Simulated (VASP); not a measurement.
# Pt: single point with PBE

The system is Pt, a slab with vacuum.

```xyz
6
Lattice="2.8080 0.0000 0.0000 0.0000 2.8080 0.0000 0.0000 0.0000 22.8143" Properties=species:S:1:pos:R:3 pbc="T T T"
Pt    0.7020    0.7020    6.5000
Pt    2.1060    2.1060    8.4371
Pt    0.7020    0.7020   10.4139
Pt    2.1060    2.1060   12.4004
Pt    0.7020    0.7020   14.3772
Pt    2.1060    2.1060   16.3143
```

| Property | Result |
| --- | --- |
| Program | VASP 6.6.1 |
| Task | single point |
| Functional | PBE |
| Potentials or basis | VASP PAW PBE potentials, release 64 (Pt) |
| Cutoff | 520 eV |
| k mesh | 12 × 12 × 1 |
| Occupations | fermi-dirac, width 0.08 eV |
| Spin | no spin polarisation |
| Dipole correction | yes |
| Further INCAR settings | ALGO = Normal; EDIFF = 1e-06; NBANDS = 39 |

- Largest force: 0.018 eV/Å
- Band gap on the k mesh: zero (bands 30 and 31 overlap by 1.41 eV)

Forces in eV/Å, atoms in the order of the input:
```
Pt   0.000  0.000  0.018
Pt   0.000  0.000  0.001
Pt   0.000  0.000  0.000
Pt   0.000  0.000  0.000
Pt   0.000  0.000 -0.001
Pt   0.000  0.000 -0.018
```

Levels at points of the mesh, in eV from the Fermi level:
```
           k point  band 27  band 28  band 29  band 30  band 31  band 32  band 33  band 34
(0.00, 0.00, 0.00)    -0.96    -0.82    -0.38    -0.17    -0.17     0.02     0.09     0.33
(0.50, 0.00, 0.00)    -0.37    -0.37     0.01     0.01     0.75     0.75     1.61     1.61
(0.50, 0.50, 0.00)     0.42     0.42     0.95     0.95     2.75     2.75     4.63     4.63
```

Run time: 2.3 min on 1 thread of Intel(R) Xeon(R) 6975P-C (Granite Rapids), on a shared host, peak memory 0.38 GiB.

Caveat: spin-orbit coupling is left out, which moves the levels of the heavy elements.
